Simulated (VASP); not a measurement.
Write the native input for VASP 6.6.1 that does the following.

* Task: single point
* Functional: LDA
* Potentials or basis: VASP PAW LDA potentials, release 64 (Cu)
* Cutoff: 520 eV
* k mesh: 19 × 19 × 1
* Occupations: fermi-dirac, width 0.05 eV
* Spin: no spin polarisation
* Dipole correction: yes
* Electric field (eV/Å): -0.5 eV/Å
* Further INCAR settings: ALGO = Normal; EDIFF = 1e-06; NBANDS = 36; EFIELD = -0.5

The structure of Cu lies in POSCAR:

```
Cu
1.0
    2.4873735450      0.0000000000      0.0000000000
   -1.2436867725      2.1541286787      0.0000000000
    0.0000000000      0.0000000000     24.1237000000
Cu
5
Direct
    0.8333333333      0.1666666667      0.3326081044
    0.1666666667      0.8333333333      0.4158717717
    0.5000000000      0.5000000000      0.4999999547
    0.8333333333      0.1666666667      0.5841282051
    0.1666666667      0.8333333333      0.6673919640
```

The input as run:

INCAR

```
SYSTEM = Cu
PREC = Accurate
ENCUT = 520
EDIFF = 1E-6
ISMEAR = -1
SIGMA = 0.05
LREAL = .FALSE.
LASPH = .TRUE.
NELM = 100
ALGO = Normal
ISIF = 2
LWAVE = .FALSE.
LCHARG = .TRUE.
LDIPOL = .TRUE.
IDIPOL = 3
DIPOL = 0.5 0.5 0.500
GGA = CA
LELF = .TRUE.
LVHAR = .TRUE.
LVACPOTAV = .TRUE.
EFIELD = -0.5
NBANDS = 36
```

KPOINTS

```
regular mesh
0
G
  19 19 1
  0 0 0
```

Potentials or basis: VASP PAW LDA potentials, release 64 (Cu).

The run is started by

```bash
$ cat potpaw_LDA.64/Cu/POTCAR > POTCAR
$ mpirun -np 1 vasp_std > vasp.out
```

It gave:

```yaml
Largest_force: 0.042 eV/Å
Band_gap_on_the_k_mesh: zero (an odd number of electrons rules out a gap without spin polarisation)
```

Wall time 3.9 min on 1 thread of AMD EPYC 9R45 96-Core Processor (Zen 5), on a shared host, peak memory 0.23 GiB.
